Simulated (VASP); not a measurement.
**BeH2: single point with PBE**

Crystal: BeH2.

```
Be H
1.0
     2.23577    0.00000    0.00000
     0.00000    2.23577    0.00000
     0.00000    0.00000    2.96767
Be H
1 2
Direct
  0.00000 0.00000 0.50000
  0.00000 0.50000 0.50000
  0.50000 0.00000 0.50000
```

```
Program                : VASP 6.6.1
Task                   : single point
Functional             : PBE
Potentials or basis    : VASP PAW PBE potentials, release 64 (Be, H)
Cutoff                 : 520 eV
k mesh                 : 8 × 8 × 6
Occupations            : gaussian, width 0.1 eV
Spin                   : no spin polarisation
Dipole correction      : no
Further INCAR settings : ALGO = Normal; EDIFF = 1e-06; NBANDS = 9
```

```json
{
 "Pressure": "99.0 GPa",
 "Band gap on the k mesh": "zero (band 2 reaches 6.85 eV, above the bottom of band 3 at 2.61 eV)"
}
```

Stress tensor (GPa, compression positive):
```
150.61   0.00   0.00
  0.00 150.61   0.00
  0.00   0.00  -4.34
```

Levels at points of the mesh, in eV from the Fermi level:
| k point | band 1 | band 2 | band 3 | band 4 | band 5 |
| --- | --- | --- | --- | --- | --- |
| (0.00, 0.00, 0.00) | -12.58 | 3.85 | 6.10 | 6.39 | 11.65 |
| (0.50, 0.00, 0.00) | -8.87 | -5.57 | 8.62 | 11.91 | 12.86 |
| (0.50, 0.50, 0.00) | -5.87 | -5.87 | 6.35 | 7.66 | 13.05 |
| (0.00, 0.00, 0.50) | -11.30 | -3.68 | 6.42 | 12.27 | 12.27 |
| (0.50, 0.00, 0.50) | -8.18 | -4.34 | 2.12 | 5.80 | 15.45 |
| (0.50, 0.50, 0.50) | -5.41 | -5.41 | 7.60 | 8.22 | 11.86 |

It took 12 s on 1 thread of Intel(R) Xeon(R) Platinum 8175M CPU @ 2.50GHz (Skylake/Cascade Lake) (shared host), peak memory 0.12 GiB.
